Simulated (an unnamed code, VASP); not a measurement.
## One calculation of Be4Se3, two programs

INCAR

```
  PREC = Accurate
  ENCUT = 600
  EDIFF = 1E-6
  ISMEAR = 0
  SIGMA = 0.2
  LREAL = False
  LASPH = True
  NELM = 100
  ALGO = Normal
  ISIF = 3
  LWAVE = False
  LCHARG = False
  GGA = PE
  IBRION = 2
  NSW = 36
  EDIFFG = -0.08
```

The input KPOINTS:

```
Automatic mesh
0
Gamma
  5 5 2
```

The input POSCAR:

```
Be4Se3
1.0
    3.6000000000      0.0000000000      0.0000000000
    0.0000000000      3.6000000000      0.0000000000
    0.0000000000      0.0000000000      8.6000000000
Be Se
4 3
Direct
    0.0000000000      0.5000000000      0.5500000000
    0.0000000000      0.5000000000      0.1500000000
    0.5000000000      0.0000000000      0.8500000000
    0.5000000000      0.0000000000      0.4500000000
    0.5000000000      0.5000000000      0.7000000000
    0.0000000000      0.0000000000      0.0000000000
    0.5000000000      0.5000000000      0.3000000000
```

Input for the unnamed code:

```yaml
crystal:
  lattice:
    - [3.6, 0.0, 0.0]
    - [0.0, 3.6, 0.0]
    - [0.0, 0.0, 8.6]
  atoms:
    - { symbol: Be, position: [0.0, 0.5, 0.55] }
    - { symbol: Be, position: [0.0, 0.5, 0.15] }
    - { symbol: Be, position: [0.5, 0.0, 0.85] }
    - { symbol: Be, position: [0.5, 0.0, 0.45] }
    - { symbol: Se, position: [0.5, 0.5, 0.7] }
    - { symbol: Se, position: [0.0, 0.0, 0.0] }
    - { symbol: Se, position: [0.5, 0.5, 0.3] }
basis:
  ecutwfc: 420
kpoints:
  mp_grid: { grid: [5, 5, 2] }
hamiltonian:
  xc: pbe
scf:
  occupations: { method: gaussian, width: 0.2 }
  lower_state_search: "off"
output:
  forces: true
  stress: true
  eigenvalues: true
relax:
  adjacent_minimum: "off"
  f_tol: 0.08
  max_steps: 16
  cell: { stress_tol: 0.8 }
```

Alike in both runs: task relaxation of cell and atoms; functional PBE; k mesh 5 × 5 × 2; occupations gaussian, width 0.2 eV; no spin polarisation.

|  | VASP | unnamed code |
| --- | --- | --- |
| version | VASP 6.6.1 | unnamed code |
| potentials or method | VASP PAW PBE potentials, release 64 (Be, Se) | scalar-relativistic, plane waves, PAW |
| plane-wave cutoff (eV) | 600 | 420 |
| valence electrons in the cell | 26 | 56 |

The unnamed code gave:

* gap on the k mesh at the Fermi level, each at its own relaxed structure (eV): 0.52
* relaxed volume (Å³/atom): 16.56
* relaxed length of the cell vector where the two differ most in proportion (Å): 9.295

Q: Which values does VASP return?

A: gap on the k mesh at the Fermi level, each at its own relaxed structure (eV): 0.50; relaxed volume (Å³/atom): 16.58; relaxed length of the cell vector where the two differ most in proportion (Å): 9.299.

VASP's potentials hold 26 valence electrons a cell and the unnamed code's 56, so a difference there can come from the potentials and not from the codes.

How long it took:

- unnamed code: 28 s of wall time on 1 thread of an Intel Xeon Platinum 8259CL (Skylake/Cascade Lake), started by `dft run input.yaml --threads 1 --pin off --max-ram 2560MiB --backend cpu --events-out ev --progress --plain --runs-dir out`.

Each run was timed once on a host shared with other jobs, which can slow it. The unnamed code's time covers its whole relaxation, of 6 steps. The unnamed code was a development build. These times show the scale of the cost.
